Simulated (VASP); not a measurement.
# Al in VASP: a series of runs

Al is run at these levels: PBE; tasks: single point.

All numbers are computed with VASP 6.6.1; they aren't measurements. Logs are shortened: lines on timing, memory, paths and dates and some standing lists are left out, and cuts for length are marked.

**1. The cell of the first run**

The cell holds a slab with vacuum, 3 atoms: a = 2.857 Å, b = 4.041 Å, c = 18.858 Å, α = 90.00°, β = 90.00°, γ = 90.00°.

**2. Single point, PBE**

The input, INCAR:

```
SYSTEM = Al
PREC = Accurate
ENCUT = 520
EDIFF = 1E-6
ISMEAR = -1
SIGMA = 0.08
LREAL = .FALSE.
LASPH = .TRUE.
NELM = 100
ALGO = Normal
ISIF = 2
LWAVE = .FALSE.
LCHARG = .FALSE.
LDIPOL = .TRUE.
IDIPOL = 3
DIPOL = 0.5 0.5 0.500
GGA = PE
NBANDS = 12
```

The input, KPOINTS:

```
Automatic mesh
0
G
  13 9 1
  0 0 0
```

The input, POSCAR:

```
Al
1.0
    2.8574853682      0.0000000000      0.0000000000
    0.0000000000      4.0410945620      0.0000000000
    0.0000000000      0.0000000000     18.8575000000
Al
3
Direct
    0.0000000000      0.0000000000      0.4245342840
    0.5000000000      0.5000000000      0.4999999959
    0.0000000000      0.0000000000      0.5754657201
```

Potentials or basis: VASP PAW PBE potentials, release 64 (Al).

Launch:

```bash
> cat potpaw_PBE.64/Al/POTCAR > POTCAR
> mpirun -np 1 vasp_std > vasp.out
```

OUTCAR:

```text
SYSTEM = Al
   PREC = Accurate
   ENCUT = 520
   EDIFF = 1E-6
   ISMEAR = -1
   LREAL = .FALSE.
   LASPH = .TRUE.
   NELM = 100
   ISIF = 2
   GGA = PE

 ion  position               nearest neighbor table
   1  0.000  0.000  0.425-   3 2.85   2 2.85   2 2.85   2 2.85   2 2.85
   2  0.500  0.500  0.500-   1 2.85   1 2.85   1 2.85   1 2.85   3 2.85   3 2.85   3 2.85   3 2.85

   3  0.000  0.000  0.575-   1 2.85   2 2.85   2 2.85   2 2.85   2 2.85

  LATTYP: Found a simple orthorhombic cell.
 ALAT       =     2.8574853682
 B/A-ratio  =     1.4142135624
 C/A-ratio  =     6.5993338793

  Lattice vectors:

 A1 = (   2.8574853682,   0.0000000000,   0.0000000000)
 A2 = (   0.0000000000,   4.0410945620,   0.0000000000)
 A3 = (   0.0000000000,   0.0000000000,  18.8575000000)

Analysis of symmetry for initial positions (statically):
=====================================================================
 Subroutine PRICEL returns:
 Original cell was already a primitive cell.

 Routine SETGRP: Setting up the symmetry group for a
 simple orthorhombic supercell.

 Subroutine GETGRP returns: Found  8 space group operations
 (whereof  8 operations were pure point group operations)
 out of a pool of  8 trial point group operations.

The static configuration has the point symmetry D_2h.

Analysis of symmetry for dynamics (positions and initial velocities):
=====================================================================
 Subroutine PRICEL returns:
 Original cell was already a primitive cell.

 Routine SETGRP: Setting up the symmetry group for a
 simple orthorhombic supercell.

 Subroutine GETGRP returns: Found  8 space group operations
 (whereof  8 operations were pure point group operations)
 out of a pool of  8 trial point group operations.

The dynamic configuration has the point symmetry D_2h.

 Subroutine INISYM returns: Found  8 space group operations
 (whereof  8 operations are pure point group operations),
 and found     1 'primitive' translations

----------------------------------------------------------------------------------------

                                     Primitive cell

  volume of cell :     217.7545

  direct lattice vectors                    reciprocal lattice vectors
     2.857485368  0.000000000  0.000000000     0.349958047  0.000000000  0.000000000
     0.000000000  4.041094562  0.000000000     0.000000000  0.247457708  0.000000000
     0.000000000  0.000000000 18.857500000     0.000000000  0.000000000  0.053029299

  length of vectors
     2.857485368  4.041094562 18.857500000     0.349958047  0.247457708  0.053029299

[... 103 lines left out ...]
  volume/ion in A,a.u.               =      72.58       489.83
  Fermi-wavevector in a.u.,A,eV,Ry     =   0.566022  1.069626  4.359046  0.320381
  Thomas-Fermi vector in A             =   1.604244
   LORBIT       =      0    0 simple, 1 ext, 2 COOP (PROOUT), +10 PAW based schemes
   GGA     = PE    functional components
   LHFCALC =     F    Hartree Fock is set to
   AEXX    =    0.0000 exact exchange contribution
   IVDW    =     0    specifies the selected vdW correction
   LEPSILON=     F    determine dielectric tensor
   LRPA    =     F    only Hartree local field effects (RPA)
 non-spin polarized calculation
  energy-cutoff  :      520.00
  volume of cell :      217.75
 maximum number of plane-waves:      5894
 NGX is ok and might be reduce to    24

 dipolmoment           0.000000      0.000000      0.000000 electrons x Angstroem

 number of electron       9.0000000 magnetization

 dipolmoment           0.000000      0.000000     -0.000000 electrons x Angstroem

 Free energy of the ion-electron system (eV)
  ---------------------------------------------------
  ext. energy  EPLUGINS =         0.00000000
  ---------------------------------------------------
  free energy    TOTEN  =        -9.85389841 eV

  energy without entropy =       -9.82121152  energy(sigma->0) =       -9.83755497

 E-fermi :  -1.4445     XC(G=0):  -3.4201

 val. band max:       -1.4458010548   @ k =   0.3846   0.4444   0.0000
 cond. band min:      -1.3972585928   @ k =   0.4615   0.3333   0.0000
 fundamental gap:      0.0485424619
 Fermi energy:        -1.4445335400

 k-point     1 :       0.0000    0.0000    0.0000
  band No.  band energies     occupation
      1     -10.9448      2.00000
      2      -7.3360      2.00000
      3      -3.6219      2.00000
      4      -2.8327      2.00000
      5      -1.1480      0.04792
      6      -0.2742      0.00000
      7       0.7655      0.00000
      8       2.3150      0.00000
      9       2.4717      0.00000
     10       3.4075      0.00000
     11       3.4955      0.00000
     12       5.1099      0.00000
[... 331 lines left out ...]
 k-point    24 :       0.1538    0.3333    0.0000
  band No.  band energies     occupation
      1      -9.5462      2.00000
      2      -6.5608      2.00000
      3      -6.0742      2.00000
      4      -2.7129      2.00000
      5      -2.3495      1.99998
      6       1.2620      0.00000
      7       1.7624      0.00000
      8       2.3277      0.00000
      9       3.8337      0.00000
     10       4.3315      0.00000
     11       4.8620      0.00000
     12       4.9331      0.00000

 [... further k-points ...]

------------------------ aborting loop because EDIFF is reached ----------------------------------------

 vacuum level on the upper side and lower side of the slab       (xc-potential included)        -0.145        -0.145

  FORCE on cell =-STRESS in cart. coord.  units (eV):
  Direction    XX          YY          ZZ          XY          YZ          ZX
  --------------------------------------------------------------------------------------
  -------------------------------------------------------------------------------------
  Total       -3.4583171     -1.4280080     -0.0076384      0.0000000      0.0000000      0.0000000
  in kB      -25.4453398    -10.5068872     -0.0562013      0.0000000      0.0000000      0.0000000
  external PRESSURE =     -12.0028094 kB  Pullay stress =       0.0000000 kB

 VOLUME and BASIS-vectors are now :
 -----------------------------------------------------------------------------
  energy-cutoff  :      520.00
  volume of cell :      217.75
      direct lattice vectors                 reciprocal lattice vectors
     2.857485368  0.000000000  0.000000000     0.349958047  0.000000000  0.000000000
     0.000000000  4.041094562  0.000000000     0.000000000  0.247457708  0.000000000
     0.000000000  0.000000000 18.857500000     0.000000000  0.000000000  0.053029299

 POSITION                                       TOTAL-FORCE (eV/Angst)
 -----------------------------------------------------------------------------------
      0.00000      0.00000      8.00566         0.000000      0.000000      0.001906
      1.42874      2.02055      9.42875         0.000000      0.000000      0.000000
      0.00000      0.00000     10.85184         0.000000     -0.000000     -0.001906
 -----------------------------------------------------------------------------------
    total drift:                                0.000000      0.000000      0.000002

  FREE ENERGIE OF THE ION-ELECTRON SYSTEM (eV)
  ---------------------------------------------------
  free  energy   TOTEN  =        -9.8538984096 eV

  energy  without entropy=       -9.8212115211  energy(sigma->0) =       -9.83755497

 vacuum level on the upper side and lower side of the slab         2.755         2.755
```

OSZICAR:

```text
N       E                     dE             d eps       ncg     rms          rms(c)
DAV:   1     0.207177745470E+02    0.20718E+02   -0.26241E+03   840   0.473E+02
DAV:   2    -0.923970243799E+01   -0.29957E+02   -0.28166E+02  1252   0.758E+01
DAV:   3    -0.103890122088E+02   -0.11493E+01   -0.11277E+01  1088   0.149E+01
[... 12 lines left out ...]
DAV:  16    -0.985377994909E+01   -0.18279E-04   -0.96802E-07   920   0.420E-03    0.295E-03
DAV:  17    -0.985387834254E+01   -0.98393E-04   -0.11315E-05   892   0.791E-03    0.104E-03
DAV:  18    -0.985389073626E+01   -0.12394E-04   -0.65443E-07   972   0.223E-03    0.954E-04
DAV:  19    -0.985389784923E+01   -0.71130E-05   -0.50974E-07   884   0.172E-03    0.286E-04
DAV:  20    -0.985389840956E+01   -0.56033E-06   -0.16645E-08   980   0.415E-04
   1 F= -.98538984E+01 E0= -.98375550E+01  d E =-.326869E-01
```

stdout:

```text
POSCAR found type information on POSCAR Al
 POSCAR found :  1 types and       3 ions
 scaLAPACK will be used
 LDA part: xc-table for (Slater+PW92), standard interpolation
 POSCAR, INCAR and KPOINTS ok, starting setup
 FFT: planning ... GRIDC
 FFT: planning ... GRID_SOFT
 FFT: planning ... GRID
 WAVECAR not read
 entering main loop
```

Wall time 2.3 min (1 thread of Intel Xeon Platinum 8259CL at 2.50GHz (Skylake/Cascade Lake), shared host); peak memory 0.31 GiB.

What came out:

```
Free energy            : -9.8539 eV
Band gap on the k mesh : zero (an odd number of electrons rules out a gap without spin polarisation)
```

(Part 1 of 2 ends here.)

The gap in the log of VASP goes by the Fermi energy; the results here count the filled bands.